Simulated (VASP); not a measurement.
Si6Ge:

```
CELL_PARAMETERS angstrom
4.48834 0.00000 0.00000
0.00000 2.73810 5.61359
0.00000 -2.73810 5.61359
ATOMIC_POSITIONS crystal
Si 0.50000 0.44044 0.00440
Si 0.50000 0.00440 0.44044
Si 0.50000 0.56037 0.56037
Si 0.00000 0.59522 0.02317
Si 0.00000 0.02317 0.59522
Si 0.00000 0.46902 0.46902
Ge 0.50000 0.91108 0.91108
```

```yaml
Program: VASP 6.6.1
Task: relaxation of cell and atoms
Functional: PBE
Potentials_or_basis: VASP PAW PBE potentials, release 64 (Si, Ge_d)
Cutoff: 500 eV
k_mesh: 8 × 6 × 6
Occupations: gaussian, width 0.1 eV
Spin: no spin polarisation
```

At the start: pressure -0.1 GPa; volume 19.71 Å³/atom.

Task: Where does the relaxation end?

Result: Over 15 steps the energy falls by 7.8 meV/atom and the volume is 19.52 Å³/atom (-1.0 %); space group Amm2 (No. 38, to 0.1 Å) before and after.

Step by step:
```tsv
step	energy change (eV)	largest force (eV/Å)	pressure (GPa)	volume (Å³)
1	0.0000	0.4068	-0.12	137.98
2	-0.0392	0.2370	-0.17	137.66
3	-0.0393	0.2315	-0.17	137.65
4	-0.0491	0.1326	0.07	137.17
5	-0.0503	0.0967	0.21	136.92
6	-0.0522	0.0537	-0.10	137.35
7	-0.0523	0.0632	-0.18	137.46
8	-0.0532	0.0510	-0.03	137.16
9	-0.0534	0.0578	0.08	136.91
10	-0.0539	0.0352	-0.01	136.97
11	-0.0539	0.0409	-0.03	136.97
12	-0.0542	0.0162	-0.05	136.91
13	-0.0542	0.0208	-0.08	136.85
14	-0.0543	0.0162	0.10	136.47
15	-0.0543	0.0094	0.03	136.63
```

Final structure:
```
Si Ge
1.0
     4.37926    0.00000    0.00000
     0.00000    2.76913    5.63330
     0.00000   -2.76913    5.63330
Si Ge
6 1
Direct
  0.50000 0.43364 0.00430
  0.50000 0.00430 0.43364
  0.50000 0.56002 0.56002
  0.00000 0.59629 0.02323
  0.00000 0.02323 0.59629
  0.00000 0.46696 0.46696
  0.50000 0.91924 0.91924
```

Run time: the PBE cell relaxation behind this (7 atoms in its input) needed 32 min of wall time on one MPI rank of virtual AMD Turin. Launch command: `mpirun -np 1 vasp_std > vasp.out`. The host was shared, so the time is rough.
